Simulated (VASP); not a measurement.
# In2Se (P4/mmm) in VASP: single point with PBE

Aim: the single point of In2Se with PBE.

Everything below comes from runs of VASP 6.6.1. Logs are shortened: lines on timing, memory, paths and dates and some standing lists are left out, and cuts for length are marked.

### Step 1. The cell of the first run

Symmetry: P4/mmm, No. 123, tetragonal system. Conventional cell: a = 5.328 Å, b = 5.328 Å, c = 7.472 Å, α = 90.00°, β = 90.00°, γ = 90.00°. Within 3.5 Å of In (site symmetry mmm) lie 2 Se at 2.66 Å. Se (site symmetry 4/mmm) has 4 In at 2.66 Å within 3.5 Å.

The cell was built from a structure type or drawn by symmetry, and may not be a known phase.

### Step 2. Single point, PBE

The input, INCAR:

```
ALGO = Normal
EDIFF = 1E-6
ENCUT = 500
GGA = PE
GGA_COMPAT = F
ISIF = 2
ISMEAR = 0
LASPH = T
LCHARG = F
LREAL = F
LWAVE = F
NBANDS = 23
NELM = 120
PREC = Accurate
SIGMA = 0.1
```

The input, KPOINTS:

```
k-points
0
Gamma
  4 4 4
```

The input, POSCAR:

```
In2Se
1.0
    5.3276128500      0.0000000000      0.0000000000
    0.0000000000      5.3276128500      0.0000000000
    0.0000000000      0.0000000000      7.4715307800
In Se
2 1
Direct
    0.5000000000      0.0000000000      0.0000000000
    0.0000000000      0.5000000000      0.0000000000
    0.5000000000      0.5000000000      0.0000000000
```

Potentials or basis: VASP PAW PBE potentials, release 64 (In_d, Se).

Started as:

```sh
cat potpaw_PBE.64/In_d/POTCAR potpaw_PBE.64/Se/POTCAR > POTCAR
mpirun -np 1 vasp_std > vasp.out
```

OUTCAR:

```text
EDIFF = 1E-6
   ENCUT = 500
   GGA = PE
   ISIF = 2
   ISMEAR = 0
   LASPH = T
   LREAL = F
   NELM = 120
   PREC = Accurate

 ion  position               nearest neighbor table
   1  0.500  0.000  0.000-   3 2.66   3 2.66   2 3.77   2 3.77   2 3.77   2 3.77
   2  0.000  0.500  0.000-   3 2.66   3 2.66   1 3.77   1 3.77   1 3.77   1 3.77
   3  0.500  0.500  0.000-   1 2.66   2 2.66   1 2.66   2 2.66

  LATTYP: Found a simple tetragonal cell.
 ALAT       =     5.3276128500
 C/A-ratio  =     1.4024162398

  Lattice vectors:

 A1 = (   5.3276128500,   0.0000000000,   0.0000000000)
 A2 = (   0.0000000000,   5.3276128500,   0.0000000000)
 A3 = (   0.0000000000,   0.0000000000,   7.4715307800)

Analysis of symmetry for initial positions (statically):
=====================================================================
 Subroutine PRICEL returns:
 Original cell was already a primitive cell.

 Routine SETGRP: Setting up the symmetry group for a
 simple tetragonal supercell.

 Subroutine GETGRP returns: Found 16 space group operations
 (whereof 16 operations were pure point group operations)
 out of a pool of 16 trial point group operations.

The static configuration has the point symmetry D_4h.

Analysis of symmetry for dynamics (positions and initial velocities):
=====================================================================
 Subroutine PRICEL returns:
 Original cell was already a primitive cell.

 Routine SETGRP: Setting up the symmetry group for a
 simple tetragonal supercell.

 Subroutine GETGRP returns: Found 16 space group operations
 (whereof 16 operations were pure point group operations)
 out of a pool of 16 trial point group operations.

The dynamic configuration has the point symmetry D_4h.

 Subroutine INISYM returns: Found 16 space group operations
 (whereof 16 operations are pure point group operations),
 and found     1 'primitive' translations

----------------------------------------------------------------------------------------

                                     Primitive cell

  volume of cell :     212.0679

  direct lattice vectors                    reciprocal lattice vectors
     5.327612850  0.000000000  0.000000000     0.187701327  0.000000000  0.000000000
     0.000000000  5.327612850  0.000000000     0.000000000  0.187701327  0.000000000
     0.000000000  0.000000000  7.471530780     0.000000000  0.000000000  0.133841381

  length of vectors
     5.327612850  5.327612850  7.471530780     0.187701327  0.187701327  0.133841381

  position of ions in fractional coordinates (direct lattice)
     0.500000000  0.000000000  0.000000000
     0.000000000  0.500000000  0.000000000
     0.500000000  0.500000000  0.000000000

  ion indices of the primitive-cell ions
   primitive index   ion index
                 1           1
                 2           2
                 3           3

----------------------------------------------------------------------------------------

 KPOINTS: k-points

Automatic generation of k-mesh.
 Grid dimensions read from file:
 generate k-points for:    4    4    4

 Generating k-lattice:

  Cartesian coordinates                     Fractional coordinates (reciprocal lattice)
     0.046925332  0.000000000  0.000000000     0.250000000  0.000000000  0.000000000
     0.000000000  0.046925332  0.000000000     0.000000000  0.250000000  0.000000000
     0.000000000  0.000000000  0.033460345     0.000000000  0.000000000  0.250000000

  Length of vectors
     0.046925332  0.046925332  0.033460345

  Shift w.r.t. Gamma in fractional coordinates (k-lattice)
     0.000000000  0.000000000  0.000000000

 Subroutine IBZKPT returns following result:
 ===========================================

 Found     18 irreducible k-points:

 Following reciprocal coordinates:
            Coordinates               Weight
  0.000000  0.000000  0.000000      1.000000
  0.250000  0.000000  0.000000      4.000000
  0.500000  0.000000  0.000000      2.000000
  0.250000  0.250000  0.000000      4.000000
  0.500000  0.250000  0.000000      4.000000
  0.500000  0.500000  0.000000      1.000000
[... 10 lines left out ...]
  0.500000  0.250000  0.500000      4.000000
  0.500000  0.500000  0.500000      1.000000
   k-points           NKPTS =     18   k-points in BZ     NKDIM =     18   number of bands    NBANDS=     23
   number of dos      NEDOS =    301   number of ions     NIONS =      3
   total plane-waves  NPLWV =  86400
   dimension x,y,z NGX =    40 NGY =   40 NGZ =   54
   dimension x,y,z NGXF=    80 NGYF=   80 NGZF=  108
   ions per type =               2   1
   NGX,Y,Z   is equivalent  to a cutoff of  12.48, 12.48, 12.02 a.u.
   NGXF,Y,Z  is equivalent  to a cutoff of  24.96, 24.96, 24.03 a.u.
 SYSTEM =  unknown system
   PREC   = accura    normal or accurate (medium, high low for compatibility)
   ISTART =      0    job   : 0-new  1-cont  2-samecut
   ICHARG =      2    charge: 1-file 2-atom 10-const
   ISPIN  =      1    spin polarized calculation?
   LNONCOLLINEAR =      F non collinear calculations
   LSORBIT =      F    spin-orbit coupling
   LASPH  =      T    aspherical Exc in radial PAW
   ENCUT  =  500.0 eV  36.75 Ry    6.06 a.u.   9.71  9.71 13.62*2*pi/ulx,y,z
   NELM   =    120;   NELMIN=  2; NELMDL= -5     # of ELM steps
   EDIFF  = 0.1E-05   stopping-criterion for ELM
   LREAL  =      F    real-space projection
   EDIFFG = 0.1E-04   stopping-criterion for IOM
   NSW    =      0    number of steps for IOM
   IBRION =     -1    ionic relax: 0-MD 1-quasi-New 2-CG
   NFREE  =      0    steps in history (QN), initial steepest desc. (CG)
   ISIF   =      2    stress and relaxation
   ISYM   =      2    0-nonsym 1-usesym 2-fastsym
   POTIM  = 0.5000    time-step for ionic-motion
   TEBEG  =    0.0;   TEEND  =   0.0 temperature during run
   PSTRESS=    0.0 pullay stress
   NELECT =      32.0000    total number of electrons
   NUPDOWN=      -1.0000    fix difference up-down
   EMIN   =  10.00;   EMAX   =-10.00  energy-range for DOS
   EFERMI =   0.00;   METHOD = LEGACY
   ISMEAR =     0;   SIGMA  =   0.10  broadening in eV -4-tet -1-fermi 0-gaus
   EFERMI_NEDOS =   21; number of points for ismear=-14 and -15
   IALGO  =     38    algorithm
   IMIX   =      4    mixing-type and parameters
     AMIX     =   0.40;   BMIX     =  1.00
     AMIX_MAG =   1.60;   BMIX_MAG =  1.00
  volume/ion in A,a.u.               =      70.69       477.03
  Fermi-wavevector in a.u.,A,eV,Ry     =   0.871565  1.647019 10.335337  0.759626
  Thomas-Fermi vector in A             =   1.990691
   LORBIT       =      0    0 simple, 1 ext, 2 COOP (PROOUT), +10 PAW based schemes
   GGA     = PE    functional components
   LHFCALC =     F    Hartree Fock is set to
   AEXX    =    0.0000 exact exchange contribution
   IVDW    =     0    specifies the selected vdW correction
   LEPSILON=     F    determine dielectric tensor
   LRPA    =     F    only Hartree local field effects (RPA)
 non-spin polarized calculation
 Gauss-broadening in eV      SIGMA  =   0.10
  energy-cutoff  :      500.00
  volume of cell :      212.07
 maximum number of plane-waves:      5423
 NGX is ok and might be reduce to    40
   NGX = 19   NGY = 19   NGZ = 27

 number of electron      32.0000011 magnetization

 Free energy of the ion-electron system (eV)
  ---------------------------------------------------
  ext. energy  EPLUGINS =         0.00000000
  ---------------------------------------------------
  free energy    TOTEN  =        -7.74459509 eV

  energy without entropy =       -7.73339944  energy(sigma->0) =       -7.73899727

 E-fermi :   0.4936     XC(G=0):  -5.1045

 val. band max:        0.4542448503   @ k =   0.2500   0.2500   0.5000
 cond. band min:       0.8632243595   @ k =   0.5000   0.0000   0.5000
 fundamental gap:      0.4089795091
 Fermi energy:         0.4936178620

 k-point     1 :       0.0000    0.0000    0.0000
  band No.  band energies     occupation
      1     -15.3077      2.00000
      2     -14.5383      2.00000
      3     -14.5242      2.00000
      4     -14.5185      2.00000
      5     -14.5185      2.00000
      6     -14.4929      2.00000
[... 15 lines left out ...]
     22       6.0065      0.00000
     23       6.0066      0.00000

 k-point     2 :       0.2500    0.0000    0.0000
  band No.  band energies     occupation
      1     -15.1710      2.00000
      2     -14.5635      2.00000
      3     -14.5155      2.00000
      4     -14.5135      2.00000
      5     -14.5131      2.00000
      6     -14.4895      2.00000
[... 15 lines left out ...]
     22       5.4781      0.00000
     23       6.2388      0.00000

 k-point     3 :       0.5000    0.0000    0.0000
  band No.  band energies     occupation
      1     -14.9863      2.00000
      2     -14.6217      2.00000
      3     -14.5096      2.00000
      4     -14.5036      2.00000
      5     -14.4989      2.00000
      6     -14.4980      2.00000
[... 15 lines left out ...]
     22       4.0870      0.00000
     23       4.3215      0.00000

 k-point     4 :       0.2500    0.2500    0.0000
  band No.  band energies     occupation
      1     -15.0271      2.00000
      2     -14.5829      2.00000
      3     -14.5257      2.00000
      4     -14.5101      2.00000
      5     -14.5039      2.00000
      6     -14.4990      2.00000
[... 15 lines left out ...]
     22       5.4596      0.00000
     23       5.8086      0.00000

 k-point     5 :       0.5000    0.2500    0.0000
  band No.  band energies     occupation
      1     -14.8280      2.00000
      2     -14.6322      2.00000
      3     -14.5289      2.00000
      4     -14.5126      2.00000
      5     -14.4897      2.00000
      6     -14.4870      2.00000
[... 278 lines left out ...]
 k-point    16 :       0.2500    0.2500    0.5000
  band No.  band energies     occupation
      1     -15.0271      2.00000
      2     -14.5829      2.00000
      3     -14.5257      2.00000
      4     -14.5101      2.00000
      5     -14.5040      2.00000
      6     -14.4990      2.00000
[... 15 lines left out ...]
     22       5.2739      0.00000
     23       5.4356      0.00000

 k-point    17 :       0.5000    0.2500    0.5000
  band No.  band energies     occupation
      1     -14.8279      2.00000
      2     -14.6322      2.00000
      3     -14.5289      2.00000
      4     -14.5126      2.00000
      5     -14.4897      2.00000
      6     -14.4870      2.00000
[... 15 lines left out ...]
     22       4.7966      0.00000
     23       5.2567      0.00000

 k-point    18 :       0.5000    0.5000    0.5000
  band No.  band energies     occupation
      1     -14.6422      2.00000
      2     -14.6422      2.00000
      3     -14.5389      2.00000
      4     -14.5185      2.00000
      5     -14.4798      2.00000
      6     -14.4788      2.00000
[... 15 lines left out ...]
     22       4.1369      0.00000
     23       5.6341      0.00000

------------------------ aborting loop because EDIFF is reached ----------------------------------------

  FORCE on cell =-STRESS in cart. coord.  units (eV):
  Direction    XX          YY          ZZ          XY          YZ          ZX
  --------------------------------------------------------------------------------------
  -------------------------------------------------------------------------------------
  Total        4.0993133      4.0993133     -0.0201456      0.0000000      0.0000000      0.0000000
  in kB       30.9703982     30.9703982     -0.1522007      0.0000000      0.0000000      0.0000000
  external PRESSURE =      20.5961986 kB  Pullay stress =       0.0000000 kB

 VOLUME and BASIS-vectors are now :
 -----------------------------------------------------------------------------
  energy-cutoff  :      500.00
  volume of cell :      212.07
      direct lattice vectors                 reciprocal lattice vectors
     5.327612850  0.000000000  0.000000000     0.187701327  0.000000000  0.000000000
     0.000000000  5.327612850  0.000000000     0.000000000  0.187701327  0.000000000
     0.000000000  0.000000000  7.471530780     0.000000000  0.000000000  0.133841381

 POSITION                                       TOTAL-FORCE (eV/Angst)
 -----------------------------------------------------------------------------------
      2.66381      0.00000      0.00000         0.000000      0.000000      0.000000
      0.00000      2.66381      0.00000         0.000000      0.000000      0.000000
      2.66381      2.66381      0.00000         0.000000      0.000000      0.000000
 -----------------------------------------------------------------------------------
    total drift:                               -0.000000      0.000000     -0.000000

  FREE ENERGIE OF THE ION-ELECTRON SYSTEM (eV)
  ---------------------------------------------------
  free  energy   TOTEN  =        -7.7445950876 eV

  energy  without entropy=       -7.7333994446  energy(sigma->0) =       -7.73899727
```

Run time: 2.4 min. Hardware: 1 thread of Intel Xeon 8259CL, shared host; peak memory 0.3 GiB.

Results:

```
Free energy            : -7.7446 eV
Pressure               : 2.1 GPa
Band gap on the k mesh : zero (bands 16 and 17 overlap by 0.97 eV)
```

Stress tensor (GPa, compression positive):
```
 3.10  0.00  0.00
 0.00  3.10  0.00
 0.00  0.00 -0.02
```

Levels at points of the mesh, in eV from the Fermi level:
```
           k point  band 13  band 14  band 15  band 16  band 17  band 18  band 19  band 20
(0.00, 0.00, 0.00)    -4.95    -4.47    -3.56    -3.50     1.55     2.16     2.47     2.47
(0.50, 0.00, 0.00)    -4.73    -3.91    -3.15     0.45     0.58     1.16     1.76     2.25
(0.50, 0.50, 0.00)    -6.60    -2.80    -1.53     0.91     0.91     0.99     0.99     2.79
(0.00, 0.00, 0.50)    -4.95    -4.45    -3.55    -3.54     1.11     2.49     2.49     2.49
(0.50, 0.00, 0.50)    -4.73    -3.90    -3.18     0.37     0.50     1.17     1.77     1.97
(0.50, 0.50, 0.50)    -6.60    -2.82    -1.52     0.76     0.76     1.01     1.01     2.91
```

Caveat: spin-orbit coupling is left out, which moves the levels of the heavy elements.
